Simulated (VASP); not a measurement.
# LiC18 in VASP: relaxation of the atoms with PBEsol

Aim: the relaxation of the atoms of LiC18 with PBEsol.

Program: VASP 6.6.1. These are calculated values, not measurements. Logs are shortened: lines on timing, memory, paths and dates and some standing lists are left out, and cuts for length are marked.

**1. The cell of the first run**

The cell holds a slab with vacuum, 19 atoms: a = 7.398 Å, b = 7.398 Å, c = 13.000 Å, α = 90.00°, β = 90.00°, γ = 120.00°.

**2. Relaxation of the atoms, PBEsol, collinear spin**

File INCAR:

```
PREC = Accurate ; ENCUT = 520
EDIFF = 1E-6 ; ISMEAR = 0
SIGMA = 0.02 ; LREAL = Auto
LASPH = True ; NELM = 150
ALGO = Normal ; ISIF = 2
LWAVE = False ; LCHARG = False
ISPIN = 2 ; MAGMOM = 0 0 0 0 0 0 0 0 0 0 0 0 0 0 0 0 0 0 1
LORBIT = 11 ; GGA = PS
IBRION = 2 ; NSW = 80
EDIFFG = -0.03
```

File KPOINTS:

```
regular mesh
0
Gamma
  2 2 1
```

File POSCAR:

```
LiC18
1.0
    7.3980000000      0.0000000000      0.0000000000
   -3.6990000000      6.4068560000      0.0000000000
    0.0000000000      0.0000000000     13.0000000000
C Li
18 1
Direct
    0.0000000000      0.0000000000      0.0769231000
    0.2222222000      0.1111111000      0.0769231000
    0.0000000000      0.3333333000      0.0769231000
    0.2222222000      0.4444444000      0.0769231000
    0.0000000000      0.6666667000      0.0769231000
    0.2222222000      0.7777778000      0.0769231000
    0.3333333000      0.0000000000      0.0769231000
    0.5555556000      0.1111111000      0.0769231000
    0.3333333000      0.3333333000      0.0769231000
    0.5555556000      0.4444444000      0.0769231000
    0.3333333000      0.6666667000      0.0769231000
    0.5555556000      0.7777778000      0.0769231000
    0.6666667000      0.0000000000      0.0769231000
    0.8888889000      0.1111111000      0.0769231000
    0.6666667000      0.3333333000      0.0769231000
    0.8888889000      0.4444444000      0.0769231000
    0.6666667000      0.6666667000      0.0769231000
    0.8888889000      0.7777778000      0.0769231000
    0.4181430000      0.4761667000      0.2215385000
```

Potentials or basis: VASP PAW PBE potentials, release 64 (C, Li_sv).

On the command line:

```
cat potpaw_PBE.64/C/POTCAR potpaw_PBE.64/Li_sv/POTCAR > POTCAR
mpirun -np 4 vasp_std > vasp.out
```

OUTCAR:

```text
PREC = Accurate
   ENCUT = 520
   EDIFF = 1E-6
   ISMEAR = 0
   LREAL = Auto
   LASPH = True
   NELM = 150
   ISIF = 2
   ISPIN = 2
   LORBIT = 11
   GGA = PS
   IBRION = 2
   NSW = 80
   EDIFFG = -0.03

 ion  position               nearest neighbor table
   1  0.000  0.000  0.077-   2 1.42  14 1.42  18 1.42
   2  0.222  0.111  0.077-   1 1.42   7 1.42   9 1.42
   3  0.000  0.333  0.077-   4 1.42  16 1.42  14 1.42
   4  0.222  0.444  0.077-   3 1.42   9 1.42  11 1.42  19 2.31
   5  0.000  0.667  0.077-   6 1.42  18 1.42  16 1.42
   6  0.222  0.778  0.077-   5 1.42  11 1.42   7 1.42
   7  0.333  0.000  0.077-   2 1.42   6 1.42   8 1.42
   8  0.556  0.111  0.077-  13 1.42  15 1.42   7 1.42
   9  0.333  0.333  0.077-   4 1.42   2 1.42  10 1.42  19 2.09
  10  0.556  0.444  0.077-  15 1.42   9 1.42  17 1.42  19 2.20
  11  0.333  0.667  0.077-   6 1.42  12 1.42   4 1.42
  12  0.556  0.778  0.077-  17 1.42  13 1.42  11 1.42
  13  0.667  0.000  0.077-  14 1.42   8 1.42  12 1.42
  14  0.889  0.111  0.077-  13 1.42   1 1.42   3 1.42
  15  0.667  0.333  0.077-  16 1.42  10 1.42   8 1.42
  16  0.889  0.444  0.077-  15 1.42   3 1.42   5 1.42
  17  0.667  0.667  0.077-  18 1.42  12 1.42  10 1.42
  18  0.889  0.778  0.077-  17 1.42   5 1.42   1 1.42
  19  0.418  0.476  0.222-   9 2.09  10 2.20   4 2.31

  LATTYP: Found a hexagonal cell.
 ALAT       =     7.3980000000
 C/A-ratio  =     1.7572316842

  Lattice vectors:

 A1 = (   7.3980000000,   0.0000000000,   0.0000000000)
 A2 = (  -3.6990000000,   6.4068560000,   0.0000000000)
 A3 = (   0.0000000000,   0.0000000000,  13.0000000000)

Analysis of symmetry for initial positions (statically):
=====================================================================
 Subroutine PRICEL returns:
 Original cell was already a primitive cell.

 Routine SETGRP: Setting up the symmetry group for a
 hexagonal supercell.

 Subroutine GETGRP returns: Found  1 space group operations
 (whereof  1 operations were pure point group operations)
 out of a pool of 24 trial point group operations.

The static configuration has the point symmetry C_1 .

Analysis of symmetry for dynamics (positions and initial velocities):
=====================================================================
 Subroutine PRICEL returns:
 Original cell was already a primitive cell.

 Routine SETGRP: Setting up the symmetry group for a
 hexagonal supercell.

 Subroutine GETGRP returns: Found  1 space group operations
 (whereof  1 operations were pure point group operations)
 out of a pool of 24 trial point group operations.

The dynamic configuration has the point symmetry C_1 .

Analysis of structural, dynamic, and magnetic symmetry:
=====================================================================
 Subroutine PRICEL returns:
 Original cell was already a primitive cell.

 Routine SETGRP: Setting up the symmetry group for a
 hexagonal supercell.

 Subroutine GETGRP returns: Found  1 space group operations
 (whereof  1 operations were pure point group operations)
 out of a pool of 24 trial point group operations.

The overall configuration has the point symmetry C_1 .

 Subroutine INISYM returns: Found  1 space group operations
 (whereof  1 operations are pure point group operations),
 and found     1 'primitive' translations

----------------------------------------------------------------------------------------

                                     Primitive cell

  volume of cell :     616.1730

  direct lattice vectors                    reciprocal lattice vectors
     7.398000000  0.000000000  0.000000000     0.135171668  0.078041398  0.000000000
    -3.699000000  6.406856000  0.000000000     0.000000000  0.156082796  0.000000000
     0.000000000  0.000000000 13.000000000     0.000000000  0.000000000  0.076923077

  length of vectors
     7.398000000  7.398000054 13.000000000     0.156082797  0.156082796  0.076923077

  position of ions in fractional coordinates (direct lattice)
[... 72 lines left out ...]
  0.000000  0.500000  0.000000      1.000000
  0.500000  0.500000  0.000000      1.000000
   k-points           NKPTS =      4   k-points in BZ     NKDIM =      4   number of bands    NBANDS=     48
   number of dos      NEDOS =    301   number of ions     NIONS =     19
   total plane-waves  NPLWV = 307328
   dimension x,y,z NGX =    56 NGY =   56 NGZ =   98
   dimension x,y,z NGXF=   112 NGYF=  112 NGZF=  196
   ions per type =              18   1
   NGX,Y,Z   is equivalent  to a cutoff of  12.58, 12.58, 12.53 a.u.
   NGXF,Y,Z  is equivalent  to a cutoff of  25.17, 25.17, 25.06 a.u.
 SYSTEM =  unknown system
   PREC   = accura    normal or accurate (medium, high low for compatibility)
   ISTART =      0    job   : 0-new  1-cont  2-samecut
   ICHARG =      2    charge: 1-file 2-atom 10-const
   ISPIN  =      2    spin polarized calculation?
   LNONCOLLINEAR =      F non collinear calculations
   LSORBIT =      F    spin-orbit coupling
   LASPH  =      T    aspherical Exc in radial PAW
   ENCUT  =  520.0 eV  38.22 Ry    6.18 a.u.  13.76 13.76 24.17*2*pi/ulx,y,z
   NELM   =    150;   NELMIN=  2; NELMDL= -5     # of ELM steps
   EDIFF  = 0.1E-05   stopping-criterion for ELM
   LREAL  =      T    real-space projection
   EDIFFG = -.3E-01   stopping-criterion for IOM
   NSW    =     80    number of steps for IOM
   IBRION =      2    ionic relax: 0-MD 1-quasi-New 2-CG
   NFREE  =      1    steps in history (QN), initial steepest desc. (CG)
   ISIF   =      2    stress and relaxation
   ISYM   =      2    0-nonsym 1-usesym 2-fastsym
   POTIM  = 0.5000    time-step for ionic-motion
   TEBEG  =    0.0;   TEEND  =   0.0 temperature during run
   PSTRESS=    0.0 pullay stress
   NELECT =      75.0000    total number of electrons
   NUPDOWN=      -1.0000    fix difference up-down
   EMIN   =  10.00;   EMAX   =-10.00  energy-range for DOS
   EFERMI =   0.00;   METHOD = LEGACY
   ISMEAR =     0;   SIGMA  =   0.02  broadening in eV -4-tet -1-fermi 0-gaus
   EFERMI_NEDOS =   21; number of points for ismear=-14 and -15
   IALGO  =     38    algorithm
   IMIX   =      4    mixing-type and parameters
     AMIX     =   0.40;   BMIX     =  1.00
     AMIX_MAG =   1.60;   BMIX_MAG =  1.00
  volume/ion in A,a.u.               =      32.43       218.85
  Fermi-wavevector in a.u.,A,eV,Ry     =   0.811324  1.533180  8.955991  0.658247
  Thomas-Fermi vector in A             =   1.920663
   LORBIT       =     11    0 simple, 1 ext, 2 COOP (PROOUT), +10 PAW based schemes
   GGA     = PS    functional components
   LHFCALC =     F    Hartree Fock is set to
   AEXX    =    0.0000 exact exchange contribution
   IVDW    =     0    specifies the selected vdW correction
   LEPSILON=     F    determine dielectric tensor
   LRPA    =     F    only Hartree local field effects (RPA)
 conjugate gradient relaxation of ions
 spin polarized calculation
 Gauss-broadening in eV      SIGMA  =   0.02
  energy-cutoff  :      520.00
  volume of cell :      616.17
 maximum number of plane-waves:     16651
 NGX is ok and might be reduce to    56

--------------------------------------- Ionic step        1  -------------------------------------------

 number of electron      75.0000003 magnetization      -0.0000056

 number of electron      75.0000003 magnetization       0.0000058

 Free energy of the ion-electron system (eV)
  ---------------------------------------------------
  ext. energy  EPLUGINS =         0.00000000
  ---------------------------------------------------
  free energy    TOTEN  =      -175.20266881 eV

  energy without entropy =     -175.20266881  energy(sigma->0) =     -175.20266881

------------------------ aborting loop because EDIFF is reached ----------------------------------------

  FORCE on cell =-STRESS in cart. coord.  units (eV):
  Direction    XX          YY          ZZ          XY          YZ          ZX
  --------------------------------------------------------------------------------------
  -------------------------------------------------------------------------------------
  Total        2.0824127      2.1401172     -1.0883868     -0.0053350      0.6611075     -0.1231565
  in kB        5.4147043      5.5647478     -2.8300312     -0.0138722      1.7190165     -0.3202323
  external PRESSURE =       2.7164736 kB  Pullay stress =       0.0000000 kB
[... 144 lines left out ...]
  FREE ENERGIE OF THE ION-ELECTRON SYSTEM (eV)
  ---------------------------------------------------
  free  energy   TOTEN  =      -175.2236399842 eV

  energy  without entropy=     -175.2236399842  energy(sigma->0) =     -175.22363998

[... ionic steps 4 to 34 ...]

--------------------------------------- Ionic step       35  -------------------------------------------

 number of electron      74.9999999 magnetization      -0.0000000

------------------------ aborting loop because EDIFF is reached ----------------------------------------
[... 103 lines left out ...]
--------------------------------------- Ionic step       37  -------------------------------------------

 number of electron      74.9999999 magnetization       0.0000000

 Free energy of the ion-electron system (eV)
  ---------------------------------------------------
  ext. energy  EPLUGINS =         0.00000000
  ---------------------------------------------------
  free energy    TOTEN  =      -175.42114979 eV

  energy without entropy =     -175.42114979  energy(sigma->0) =     -175.42114979

 E-fermi :  -1.0067     XC(G=0):  -3.3834

 val. band max:       -1.1667725688   @ k =   0.0000   0.0000   0.0000
 cond. band min:       0.4041410671   @ k =   0.5000   0.0000   0.0000
 fundamental gap:      1.5709136359
 Fermi energy:        -1.0066826512

 spin component 1

 k-point     1 :       0.0000    0.0000    0.0000
  band No.  band energies     occupation
      1     -48.6982      1.00000
      2     -20.6016      1.00000
      3     -18.1811      1.00000
      4     -18.0643      1.00000
      5     -18.0638      1.00000
      6     -17.8870      1.00000
[... 193 lines left out ...]
     47       3.4973      0.00000
     48       3.7088      0.00000
 Fermi energy:        -1.0066826512

 spin component 2

 k-point     1 :       0.0000    0.0000    0.0000
  band No.  band energies     occupation
      1     -48.6982      1.00000
      2     -20.6016      1.00000
      3     -18.1811      1.00000
      4     -18.0643      1.00000
      5     -18.0638      1.00000
      6     -17.8870      1.00000
[... 239 lines left out ...]
  FREE ENERGIE OF THE ION-ELECTRON SYSTEM (eV)
  ---------------------------------------------------
  free  energy   TOTEN  =      -175.4211497884 eV

  energy  without entropy=     -175.4211497884  energy(sigma->0) =     -175.42114979

 reached required accuracy - stopping structural energy minimisation

 total charge

# of ion       s       p       d       tot
------------------------------------------
    1        0.857   1.792   0.000   2.649
    2        0.856   1.795   0.000   2.651
    3        0.856   1.795   0.000   2.651
    4        0.854   1.794   0.000   2.648
    5        0.856   1.792   0.000   2.649
    6        0.856   1.795   0.000   2.651
[... 11 lines left out ...]
   18        0.856   1.795   0.000   2.651
   19        2.010   0.063   0.000   2.073
--------------------------------------------------
tot         17.406  32.354   0.000  49.759

 magnetization (x)

# of ion       s       p       d       tot
------------------------------------------
    1       -0.000   0.000   0.000  -0.000
    2       -0.000  -0.000   0.000  -0.000
    3       -0.000   0.000   0.000   0.000
    4        0.000  -0.000   0.000  -0.000
    5       -0.000   0.000   0.000   0.000
    6       -0.000   0.000   0.000  -0.000
[... 11 lines left out ...]
   18       -0.000   0.000   0.000   0.000
   19        0.000   0.000   0.000   0.000
--------------------------------------------------
tot          0.000   0.000   0.000   0.000
```

Wall time 22 min (4 MPI ranks of Intel Xeon 6975P-C (Granite Rapids), shared host); peak memory 0.38 GiB.

Results:

* Free energy: -175.4211 eV
* Energy gained by relaxing: 11.5 meV/atom
* Ionic steps: 37
* Largest force after relaxing: 0.022 eV/Å
* Net moment: 0.00 μB per cell
* Valence electrons inside the program's atomic spheres: C 2.65; Li 2.07

Forces on the atoms (eV/Å):
```
C   -0.003 -0.001 -0.011
C    0.003 -0.003 -0.008
C    0.007  0.001 -0.002
C    0.006  0.005  0.016
C   -0.009  0.005 -0.013
C    0.008 -0.005  0.002
C   -0.010 -0.002 -0.007
C    0.012  0.006  0.002
C    0.001 -0.012 -0.005
C    0.006  0.002  0.008
C    0.003 -0.007  0.011
C   -0.004  0.008  0.015
C    0.002  0.002 -0.016
C   -0.012  0.017 -0.006
C   -0.006 -0.001 -0.006
C    0.003  0.010  0.005
C   -0.004 -0.012  0.011
C   -0.008 -0.004  0.006
Li   0.004 -0.010 -0.002
```

Step by step:
| step | energy change (eV) | largest force (eV/Å) | pressure (GPa) |
| --- | --- | --- | --- |
| 1 | 0.0000 | 0.5866 | 0.27 |
| 2 | -0.0179 | 0.5739 | 0.28 |
| 3 | -0.0210 | 0.5765 | 0.28 |
| 4 | -0.0413 | 0.5258 | 0.29 |
| 5 | -0.0422 | 0.5129 | 0.30 |
| 6 | -0.0507 | 0.4978 | 0.30 |
| 7 | -0.0724 | 0.4634 | 0.31 |
| 8 | -0.0963 | 0.4349 | 0.33 |
| 9 | -0.0980 | 0.4811 | 0.34 |
| 10 | -0.1099 | 0.4518 | 0.34 |
| 11 | -0.1195 | 0.4627 | 0.36 |
| 12 | -0.1315 | 0.4634 | 0.36 |
| 13 | -0.1473 | 0.4695 | 0.37 |
| 14 | -0.1616 | 0.4346 | 0.37 |
| 15 | -0.1672 | 0.3988 | 0.38 |
| 16 | -0.1778 | 0.3370 | 0.37 |
| 17 | -0.1848 | 0.3988 | 0.37 |
| 18 | -0.1938 | 0.1805 | 0.36 |
| 19 | -0.1944 | 0.1924 | 0.36 |
| 20 | -0.1979 | 0.1971 | 0.36 |
| 21 | -0.2006 | 0.2756 | 0.35 |
| 22 | -0.2027 | 0.2314 | 0.35 |
| 23 | -0.2070 | 0.1698 | 0.35 |
| 24 | -0.2077 | 0.2558 | 0.34 |
| 25 | -0.2087 | 0.2027 | 0.35 |
| 26 | -0.2106 | 0.1776 | 0.34 |
| 27 | -0.2130 | 0.1299 | 0.34 |
| 28 | -0.2140 | 0.1293 | 0.34 |
| 29 | -0.2146 | 0.1619 | 0.35 |
| 30 | -0.2155 | 0.1353 | 0.35 |
| 31 | -0.2170 | 0.0707 | 0.35 |
| 32 | -0.2172 | 0.0957 | 0.35 |
| 33 | -0.2179 | 0.0620 | 0.36 |
| 34 | -0.2180 | 0.0779 | 0.36 |
| 35 | -0.2183 | 0.0315 | 0.36 |
| 36 | -0.2184 | 0.0444 | 0.36 |
| 37 | -0.2185 | 0.0220 | 0.36 |

Final structure:
```cif
data_structure
_symmetry_space_group_name_H-M 'P 1'
_symmetry_Int_Tables_number 1
_cell_length_a 7.3980
_cell_length_b 7.3980
_cell_length_c 13.0000
_cell_angle_alpha 90.000
_cell_angle_beta 90.000
_cell_angle_gamma 120.000
_cell_volume 616.17
loop_
_atom_site_label
_atom_site_type_symbol
_atom_site_fract_x
_atom_site_fract_y
_atom_site_fract_z
_atom_site_occupancy
C1 C 0.99866 0.99575 0.07837 1
C2 C 0.22038 0.10600 0.07852 1
C3 C 0.99755 0.32851 0.07825 1
C4 C 0.21962 0.43963 0.07697 1
C5 C 0.99862 0.66234 0.07820 1
C6 C 0.22034 0.77406 0.07818 1
C7 C 0.33197 0.99582 0.07839 1
C8 C 0.55410 0.10685 0.07833 1
C9 C 0.33137 0.32808 0.07725 1
C10 C 0.55468 0.43967 0.07707 1
C11 C 0.33132 0.66296 0.07683 1
C12 C 0.55465 0.77459 0.07681 1
C13 C 0.66570 0.99668 0.07829 1
C14 C 0.88747 0.10673 0.07833 1
C15 C 0.66572 0.32859 0.07834 1
C16 C 0.88744 0.44012 0.07819 1
C17 C 0.66641 0.66301 0.07687 1
C18 C 0.88853 0.77400 0.07816 1
Li1 Li 0.44361 0.55279 0.20482 1
```

Levels at points of the mesh, in eV from the Fermi level:
Spin up:
| k point | band 33 | band 34 | band 35 | band 36 | band 37 | band 38 | band 39 | band 40 | band 41 | band 42 |
| --- | --- | --- | --- | --- | --- | --- | --- | --- | --- | --- |
| (0.00, 0.00, 0.00) | -4.68 | -3.04 | -3.03 | -0.29 | -0.29 | -0.16 | -0.16 | 1.61 | 3.47 | 3.94 |
| (0.50, 0.00, 0.00) | -3.15 | -2.98 | -2.78 | -2.77 | -2.48 | 1.41 | 2.02 | 2.27 | 2.28 | 2.29 |
| (0.00, 0.50, 0.00) | -3.15 | -2.98 | -2.78 | -2.77 | -2.48 | 1.41 | 2.02 | 2.27 | 2.28 | 2.29 |
| (0.50, 0.50, 0.00) | -3.15 | -2.98 | -2.78 | -2.77 | -2.48 | 1.41 | 2.02 | 2.27 | 2.28 | 2.29 |
Spin down:
| k point | band 35 | band 36 | band 37 | band 38 | band 39 | band 40 |
| --- | --- | --- | --- | --- | --- | --- |
| (0.00, 0.00, 0.00) | -3.03 | -0.29 | -0.29 | -0.16 | -0.16 | 1.61 |
| (0.50, 0.00, 0.00) | -2.78 | -2.77 | -2.48 | 1.41 | 2.02 | 2.27 |
| (0.00, 0.50, 0.00) | -2.78 | -2.77 | -2.48 | 1.41 | 2.02 | 2.27 |
| (0.50, 0.50, 0.00) | -2.78 | -2.77 | -2.48 | 1.41 | 2.02 | 2.27 |

Caveat: the k points lie up to 0.49 Å⁻¹ apart; the cutoff is under 1.25 times the usual one of these potentials, so pressure, stress and relaxed cells hold a basis-set (Pulay) error; there is no dipole correction, which matters where the two faces differ; the PAW data sets were made with another functional, which shifts forces and pressure a little.
